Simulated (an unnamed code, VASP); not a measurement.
**Rb2LiMoF6 in VASP and in the unnamed code**

File INCAR:

```
SYSTEM = Rb2LiMoF6
PREC = Accurate
ENCUT = 750
EDIFF = 1E-6
ISMEAR = -1
SIGMA = 0.05
LREAL = .False.
LASPH = .True.
NELM = 120
ALGO = Normal
ISIF = 2
LWAVE = .False.
LCHARG = .False.
GGA = RP
NBANDS = 50
GGA_COMPAT = .False.
```

Contents of KPOINTS:

```
Automatic mesh
0
Gamma
  5 5 5
  0 0 0
```

The input POSCAR:

```
Rb2LiMoF6
1.0
    0.0000000000      4.2507560000      4.2507560000
    4.2507560000      0.0000000000      4.2507560000
    4.2507560000      4.2507560000      0.0000000000
Rb Li Mo F
2 1 1 6
Direct
    0.7500000000      0.7500000000      0.7500000000
    0.2500000000      0.2500000000      0.2500000000
    0.5000000000      0.5000000000      0.5000000000
    0.0000000000      0.0000000000      0.0000000000
    0.7544430000      0.2455570000      0.2455570000
    0.2455570000      0.2455570000      0.7544430000
    0.2455570000      0.7544430000      0.7544430000
    0.2455570000      0.7544430000      0.2455570000
    0.7544430000      0.2455570000      0.7544430000
    0.7544430000      0.7544430000      0.2455570000
```

Input for the unnamed code:

```yaml
crystal:
  lattice:
    - [0.0, 4.250756, 4.250756]
    - [4.250756, 0.0, 4.250756]
    - [4.250756, 4.250756, 0.0]
  atoms:
    - { symbol: Rb, position: [0.75, 0.75, 0.75] }
    - { symbol: Rb, position: [0.25, 0.25, 0.25] }
    - { symbol: Li, position: [0.5, 0.5, 0.5] }
    - { symbol: Mo, position: [0.0, 0.0, 0.0] }
    - { symbol: F, position: [0.754443, 0.245557, 0.245557] }
    - { symbol: F, position: [0.245557, 0.245557, 0.754443] }
    - { symbol: F, position: [0.245557, 0.754443, 0.754443] }
    - { symbol: F, position: [0.245557, 0.754443, 0.245557] }
    - { symbol: F, position: [0.754443, 0.245557, 0.754443] }
    - { symbol: F, position: [0.754443, 0.754443, 0.245557] }
kpoints:
  mp_grid:
    grid: [5, 5, 5]
hamiltonian:
  xc: rpbe
scf:
  occupations:
    method: fermi_dirac
    width: 0.05
  mixing:
    algorithm: broyden
    beta: 0.2
    ndim: 8
  lower_state_search: standard
basis:
  ecutwfc: 510
output:
  forces: true
  stress: true
```

Alike in both runs: task single point; functional RPBE; k mesh 5 × 5 × 5; occupations fermi-dirac, width 0.05 eV; no spin polarisation.

```csv
,VASP,unnamed code
version,VASP 6.6.1,unnamed code
potentials or method,"VASP PAW PBE potentials, release 64 (Rb_sv, Li_sv, Mo_sv, F), cutoff 750 eV","plane waves, PAW"
valence electrons in the cell,77,77
```

VASP gave:

* pressure (GPa): 2.2
* rms of the force components (eV/Å): 0.022

Q: Estimate the unnamed code's values.

A: Pressure (GPa): 2.3; rms of the force components (eV/Å): 0.045.

VASP's potentials were made for PBE, not for RPBE. Atom by atom the forces differ by 0.024 eV/Å (rms over components).
